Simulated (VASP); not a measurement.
# W (P-1) in VASP: relaxation of cell and atoms with PBE

Aim: the relaxation of cell and atoms of W with PBE.

Program: VASP 6.6.1. These are calculated values, not measurements. Logs are shortened: lines on timing, memory, paths and dates and some standing lists are left out, and cuts for length are marked.

## Step 1: The cell of the first run

The typed cell holds 2 atoms: a = 3.184 Å, b = 3.184 Å, c = 3.184 Å, α = 90.00°, β = 90.00°, γ = 90.00°.

## Step 2: Relaxation of cell and atoms, PBE

INCAR reads:

```
SYSTEM = W
PREC = Accurate
ENCUT = 600
EDIFF = 1E-6
ISMEAR = 0
SIGMA = 0.15
LREAL = .FALSE.
LASPH = .TRUE.
NELM = 60
ALGO = Fast
ISIF = 3
LWAVE = .FALSE.
LCHARG = .FALSE.
GGA = PE
IBRION = 2
NSW = 100
EDIFFG = -0.01
```

KPOINTS reads:

```
Automatic mesh
0
G
  10 10 10
  0 0 0
```

POSCAR reads:

```
W
1.0
    0.0000000000     -3.1835586448      0.0000000000
   -3.1835586448      0.0000000000      0.0000000000
    0.0000000000      0.0000000000     -3.1835586448
W
2
Direct
    0.4653338586      0.5048128970      0.4880848567
    0.0346661414     -0.0048128970      0.0119151433
```

Potentials or basis: VASP PAW PBE potentials, release 64 (W_sv).

Run with:

```bash
> cat potpaw_PBE.64/W_sv/POTCAR > POTCAR
> mpirun -np 1 vasp_std > vasp.out
```

OUTCAR:

```text
SYSTEM = W
   PREC = Accurate
   ENCUT = 600
   EDIFF = 1E-6
   ISMEAR = 0
   LREAL = .FALSE.
   LASPH = .TRUE.
   NELM = 60
   ISIF = 3
   GGA = PE
   IBRION = 2
   NSW = 100
   EDIFFG = -0.01

 ion  position               nearest neighbor table
   1  0.465  0.505  0.488-   2 2.57   2 2.61   2 2.66   2 2.70   2 2.83   2 2.87   2 2.92   2 2.95

   2  0.035  0.995  0.012-   1 2.57   1 2.61   1 2.66   1 2.70   1 2.83   1 2.87   1 2.92   1 2.95

  LATTYP: Found a simple cubic cell.
 ALAT       =     3.1835586448

  Lattice vectors:

 A1 = (   0.0000000000,  -3.1835586448,   0.0000000000)
 A2 = (  -3.1835586448,   0.0000000000,   0.0000000000)
 A3 = (   0.0000000000,   0.0000000000,  -3.1835586448)

Analysis of symmetry for initial positions (statically):
=====================================================================
 Subroutine PRICEL returns:
 Original cell was already a primitive cell.

 Routine SETGRP: Setting up the symmetry group for a
 simple cubic supercell.

 Subroutine GETGRP returns: Found  2 space group operations
 (whereof  1 operations were pure point group operations)
 out of a pool of 48 trial point group operations.

The static configuration has the point symmetry C_1 .
 The point group associated with its full space group is S_2 .

Analysis of symmetry for dynamics (positions and initial velocities):
=====================================================================
 Subroutine PRICEL returns:
 Original cell was already a primitive cell.

 Routine SETGRP: Setting up the symmetry group for a
 simple cubic supercell.

 Subroutine GETGRP returns: Found  2 space group operations
 (whereof  1 operations were pure point group operations)
 out of a pool of 48 trial point group operations.

The dynamic configuration has the point symmetry C_1 .
 The point group associated with its full space group is S_2 .

 Subroutine INISYM returns: Found  2 space group operations
 (whereof  1 operations are pure point group operations),
 and found     1 'primitive' translations

----------------------------------------------------------------------------------------

                                     Primitive cell

  volume of cell :      32.2655

  direct lattice vectors                    reciprocal lattice vectors
     0.000000000 -3.183558645  0.000000000     0.000000000 -0.314113893  0.000000000
    -3.183558645  0.000000000  0.000000000    -0.314113893  0.000000000  0.000000000
     0.000000000  0.000000000 -3.183558645     0.000000000  0.000000000 -0.314113893

  length of vectors
     3.183558645  3.183558645  3.183558645     0.314113893  0.314113893  0.314113893

  position of ions in fractional coordinates (direct lattice)
     0.465333859  0.504812897  0.488084857
     0.034666141  0.995187103  0.011915143

  ion indices of the primitive-cell ions
   primitive index   ion index
                 1           1
                 2           2

----------------------------------------------------------------------------------------

 KPOINTS: Automatic mesh

Automatic generation of k-mesh.
 Grid dimensions read from file:
 generate k-points for:   10   10   10

 Generating k-lattice:

  Cartesian coordinates                     Fractional coordinates (reciprocal lattice)
     0.000000000 -0.031411389  0.000000000     0.100000000  0.000000000  0.000000000
    -0.031411389  0.000000000  0.000000000     0.000000000  0.100000000  0.000000000
     0.000000000  0.000000000 -0.031411389     0.000000000  0.000000000  0.100000000

  Length of vectors
     0.031411389  0.031411389  0.031411389

  Shift w.r.t. Gamma in fractional coordinates (k-lattice)
     0.000000000  0.000000000  0.000000000

 Subroutine IBZKPT returns following result:
 ===========================================

 Found    504 irreducible k-points:

 Following reciprocal coordinates:
            Coordinates               Weight
  0.000000  0.000000  0.000000      1.000000
  0.100000  0.000000  0.000000      2.000000
  0.000000  0.100000  0.000000      2.000000
  0.000000  0.000000  0.100000      2.000000
  0.200000  0.000000  0.000000      2.000000
  0.000000  0.200000  0.000000      2.000000
[... 16 lines left out ...]
  0.200000  0.100000  0.000000      2.000000
  0.000000  0.200000  0.100000      2.000000
 [... further k-points ...]
   k-points           NKPTS =    504   k-points in BZ     NKDIM =    504   number of bands    NBANDS=     18
   number of dos      NEDOS =    301   number of ions     NIONS =      2
   total plane-waves  NPLWV =  21952
   dimension x,y,z NGX =    28 NGY =   28 NGZ =   28
   dimension x,y,z NGXF=    56 NGYF=   56 NGZF=   56
   ions per type =               2
   NGX,Y,Z   is equivalent  to a cutoff of  14.62, 14.62, 14.62 a.u.
   NGXF,Y,Z  is equivalent  to a cutoff of  29.24, 29.24, 29.24 a.u.
 SYSTEM =  W
   PREC   = accura    normal or accurate (medium, high low for compatibility)
   ISTART =      0    job   : 0-new  1-cont  2-samecut
   ICHARG =      2    charge: 1-file 2-atom 10-const
   ISPIN  =      1    spin polarized calculation?
   LNONCOLLINEAR =      F non collinear calculations
   LSORBIT =      F    spin-orbit coupling
   LASPH  =      T    aspherical Exc in radial PAW
   ENCUT  =  600.0 eV  44.10 Ry    6.64 a.u.   6.36  6.36  6.36*2*pi/ulx,y,z
   NELM   =     60;   NELMIN=  2; NELMDL= -5     # of ELM steps
   EDIFF  = 0.1E-05   stopping-criterion for ELM
   LREAL  =      F    real-space projection
   EDIFFG = -.1E-01   stopping-criterion for IOM
   NSW    =    100    number of steps for IOM
   IBRION =      2    ionic relax: 0-MD 1-quasi-New 2-CG
   NFREE  =      1    steps in history (QN), initial steepest desc. (CG)
   ISIF   =      3    stress and relaxation
   ISYM   =      2    0-nonsym 1-usesym 2-fastsym
   POTIM  = 0.5000    time-step for ionic-motion
   TEBEG  =    0.0;   TEEND  =   0.0 temperature during run
   PSTRESS=    0.0 pullay stress
   NELECT =      28.0000    total number of electrons
   NUPDOWN=      -1.0000    fix difference up-down
   EMIN   =  10.00;   EMAX   =-10.00  energy-range for DOS
   EFERMI =   0.00;   METHOD = LEGACY
   ISMEAR =     0;   SIGMA  =   0.15  broadening in eV -4-tet -1-fermi 0-gaus
   EFERMI_NEDOS =   21; number of points for ismear=-14 and -15
   IALGO  =     68    algorithm
   IMIX   =      4    mixing-type and parameters
     AMIX     =   0.40;   BMIX     =  1.00
     AMIX_MAG =   1.60;   BMIX_MAG =  1.00
  volume/ion in A,a.u.               =      16.13       108.87
  Fermi-wavevector in a.u.,A,eV,Ry     =   1.561522  2.950848 33.175760  2.438350
  Thomas-Fermi vector in A             =   2.664575
   LORBIT       =      0    0 simple, 1 ext, 2 COOP (PROOUT), +10 PAW based schemes
   GGA     = PE    functional components
   LHFCALC =     F    Hartree Fock is set to
   AEXX    =    0.0000 exact exchange contribution
   IVDW    =     0    specifies the selected vdW correction
   LEPSILON=     F    determine dielectric tensor
   LRPA    =     F    only Hartree local field effects (RPA)
 conjugate gradient relaxation of ions
 non-spin polarized calculation
 RMM-DIIS sequential band-by-band and
 Gauss-broadening in eV      SIGMA  =   0.15
  energy-cutoff  :      600.00
  volume of cell :       32.27
 maximum number of plane-waves:      1108
 NGX is ok and might be reduce to    28

--------------------------------------- Ionic step        1  -------------------------------------------

 number of electron      28.0000000 magnetization

 Free energy of the ion-electron system (eV)
  ---------------------------------------------------
  ext. energy  EPLUGINS =         0.00000000
  ---------------------------------------------------
  free energy    TOTEN  =       -25.63237792 eV

  energy without entropy =      -25.62135134  energy(sigma->0) =      -25.62686463

------------------------ aborting loop because EDIFF is reached ----------------------------------------

  FORCE on cell =-STRESS in cart. coord.  units (eV):
  Direction    XX          YY          ZZ          XY          YZ          ZX
  --------------------------------------------------------------------------------------
  -------------------------------------------------------------------------------------
  Total        1.4575584      0.8333487      1.4217308     -0.1233087      0.2961572     -0.0888037
  in kB       72.3765665     41.3807882     70.5975105     -6.1230199     14.7059911     -4.4096402
  external PRESSURE =      61.4516217 kB  Pullay stress =       0.0000000 kB
[... 21 lines left out ...]
  energy  without entropy=      -25.6213513362  energy(sigma->0) =      -25.62686463

--------------------------------------- Ionic step        2  -------------------------------------------

 number of electron      28.0000003 magnetization

 E-fermi :   9.9705     XC(G=0): -13.0522

 val. band max:        9.9703151195   @ k =  -0.1000   0.1000   0.4000
 cond. band min:       9.9725047339   @ k =   0.1000   0.5000   0.5000
 fundamental gap:      0.0021896144
 Fermi energy:         9.9704978520

 k-point     1 :       0.0000    0.0000    0.0000
  band No.  band energies     occupation
      1     -64.3664      2.00000
      2     -64.2198      2.00000
      3     -28.7175      2.00000
      4     -28.7124      2.00000
      5     -28.6680      2.00000
      6     -28.0779      2.00000
[... 10 lines left out ...]
     17      14.4481      0.00000
     18      14.5259      0.00000
[... 466 lines left out ...]
      2     -64.2350      2.00000
      3     -28.7470      2.00000
      4     -28.6025      2.00000
      5     -28.5834      2.00000
      6     -28.2527      2.00000
[... 10 lines left out ...]
     17      11.6482      0.00000
     18      12.2890      0.00000

 [... further k-points ...]
[... 5 lines left out ...]
  --------------------------------------------------------------------------------------
  -------------------------------------------------------------------------------------
  Total       -5.1160264     -4.2319397     -5.0659695      0.1289254     -0.3221265      0.0892241
  in kB     -232.6146848   -192.4171670   -230.3387038      5.8619576    -14.6463977      4.0568292
  external PRESSURE =    -218.4568519 kB  Pullay stress =       0.0000000 kB
[... 53 lines left out ...]
  FREE ENERGIE OF THE ION-ELECTRON SYSTEM (eV)
  ---------------------------------------------------
  free  energy   TOTEN  =       -25.8036668284 eV

  energy  without entropy=      -25.7919023307  energy(sigma->0) =      -25.79778458

[... ionic steps 4 to 7 ...]

--------------------------------------- Ionic step        8  -------------------------------------------

 number of electron      27.9999997 magnetization

------------------------ aborting loop because EDIFF is reached ----------------------------------------

  FORCE on cell =-STRESS in cart. coord.  units (eV):
  Direction    XX          YY          ZZ          XY          YZ          ZX
  --------------------------------------------------------------------------------------
  -------------------------------------------------------------------------------------
  Total        0.0104448     -0.0075550      0.0125125      0.0157643     -0.0350889      0.0110358
  in kB        0.5176332     -0.3744157      0.6201057      0.7812590     -1.7389597      0.5469185
  external PRESSURE =       0.2544411 kB  Pullay stress =       0.0000000 kB
[... 57 lines left out ...]
  energy  without entropy=      -25.9113235275  energy(sigma->0) =      -25.91525472

--------------------------------------- Ionic step       10  -------------------------------------------

 number of electron      27.9999997 magnetization

 Free energy of the ion-electron system (eV)
  ---------------------------------------------------
  ext. energy  EPLUGINS =         0.00000000
  ---------------------------------------------------
  free energy    TOTEN  =       -25.91919479 eV

  energy without entropy =      -25.91133312  energy(sigma->0) =      -25.91526395

 E-fermi :  11.1548     XC(G=0): -13.5294

 val. band max:       11.0201397438   @ k =   0.1000   0.0000   0.5000
 cond. band min:      11.1957485546   @ k =   0.5000   0.1000   0.1000
 fundamental gap:      0.1756088108
 Fermi energy:        11.1548270145

 k-point     1 :       0.0000    0.0000    0.0000
  band No.  band energies     occupation
      1     -63.0568      2.00000
      2     -62.8423      2.00000
      3     -27.4938      2.00000
      4     -27.4936      2.00000
      5     -27.4929      2.00000
      6     -26.6469      2.00000
[... 10 lines left out ...]
     17      16.1777      0.00000
     18      16.1804      0.00000
[... 466 lines left out ...]
      2     -62.8637      2.00000
      3     -27.5519      2.00000
      4     -27.3922      2.00000
      5     -27.3319      2.00000
      6     -26.9129      2.00000
[... 10 lines left out ...]
     17      13.0145      0.00000
     18      13.6743      0.00000

 [... further k-points ...]
[... 5 lines left out ...]
  --------------------------------------------------------------------------------------
  -------------------------------------------------------------------------------------
  Total       -0.0186913     -0.0019148     -0.0187855     -0.0015896      0.0031380     -0.0009784
  in kB       -0.9260359     -0.0948668     -0.9307023     -0.0787569      0.1554704     -0.0484758
  external PRESSURE =      -0.6505350 kB  Pullay stress =       0.0000000 kB
[... 17 lines left out ...]
  FREE ENERGIE OF THE ION-ELECTRON SYSTEM (eV)
  ---------------------------------------------------
  free  energy   TOTEN  =       -25.9191947877 eV

  energy  without entropy=      -25.9113331167  energy(sigma->0) =      -25.91526395

 reached required accuracy - stopping structural energy minimisation
```

It took 64 min on 1 thread of Intel Xeon 8259CL, shared host; peak memory 0.44 GiB.

What came out:

| Item | Value |
| --- | --- |
| Free energy | -25.9192 eV |
| Relaxed volume | 16.17 Å³/atom |
| Relaxed cell | a = 3.185 Å, b = 3.186 Å, c = 3.186 Å, α = 90.00°, β = 90.01°, γ = 90.00° |
| Space group after relaxing (to 0.1 Å) | Im-3m (No. 229) |
| Energy gained by relaxing | 143.4 meV/atom |
| Ionic steps | 10 |
| Pressure after relaxing | -0.1 GPa |
| Band gap on the k mesh | zero (bands 14 and 15 overlap by 1.14 eV) |

Forces on the atoms (eV/Å):
```
W    0.000  0.003  0.000
W    0.000 -0.003  0.000
```

Stress tensor (GPa, compression positive):
```
-0.09 -0.01  0.00
-0.01 -0.01  0.02
 0.00  0.02 -0.09
```

The path:
| step | energy change (eV) | largest force (eV/Å) | pressure (GPa) | volume (Å³) |
| --- | --- | --- | --- | --- |
| 1 | 0.0000 | 2.4233 | 6.15 | 32.27 |
| 2 | -0.0648 | 0.0139 | -21.85 | 35.24 |
| 3 | -0.1713 | 0.9069 | -11.50 | 33.83 |
| 4 | -0.2168 | 0.9139 | 11.00 | 31.33 |
| 5 | -0.2837 | 0.0281 | -0.01 | 32.34 |
| 6 | -0.2837 | 0.0215 | 0.30 | 32.31 |
| 7 | -0.2866 | 0.0574 | 0.00 | 32.33 |
| 8 | -0.2867 | 0.0528 | 0.03 | 32.33 |
| 9 | -0.2868 | 0.0162 | -0.05 | 32.34 |
| 10 | -0.2868 | 0.0026 | -0.07 | 32.34 |

Final structure:
```yaml
crystal:
  lattice:
    - [-0.00012, -3.18543, 0.00025]
    - [-3.18622, -0.00011, -0.00008]
    - [-0.00008, 0.00023, -3.18624]
  atoms:
    - { symbol: W, position: [0.50006, 0.50000, 0.50001] }
    - { symbol: W, position: [0.99994, 0.00000, 0.99999] }
```

Levels at points of the mesh, in eV from the Fermi level:
| k point | band 11 | band 12 | band 13 | band 14 | band 15 | band 16 | band 17 | band 18 |
| --- | --- | --- | --- | --- | --- | --- | --- | --- |
| (0.00, 0.00, 0.00) | -5.67 | -1.20 | -1.19 | -1.19 | 2.21 | 2.22 | 5.02 | 5.03 |
| (0.50, 0.00, 0.00) | -2.72 | -2.71 | -0.52 | -0.52 | -0.52 | -0.52 | 1.33 | 1.33 |
| (0.00, 0.50, 0.00) | -2.72 | -2.72 | -0.52 | -0.52 | -0.52 | -0.52 | 1.33 | 1.33 |
| (0.00, 0.00, 0.50) | -2.72 | -2.72 | -0.52 | -0.52 | -0.52 | -0.52 | 1.33 | 1.33 |
| (0.50, 0.50, 0.00) | -3.47 | -3.47 | 0.61 | 0.62 | 2.10 | 2.10 | 3.05 | 3.05 |
| (0.00, 0.50, 0.50) | -3.47 | -3.47 | 0.61 | 0.61 | 2.09 | 2.09 | 3.05 | 3.05 |
| (0.50, 0.00, 0.50) | -3.47 | -3.47 | 0.61 | 0.62 | 2.10 | 2.10 | 3.05 | 3.05 |
| (0.50, 0.50, 0.50) | -2.92 | -2.92 | -2.92 | -2.92 | 3.21 | 3.21 | 3.21 | 3.21 |

Caveat: spin-orbit coupling is left out, which moves the levels of the heavy elements.

The gap in the log of VASP goes by the Fermi energy; the results here count the filled bands.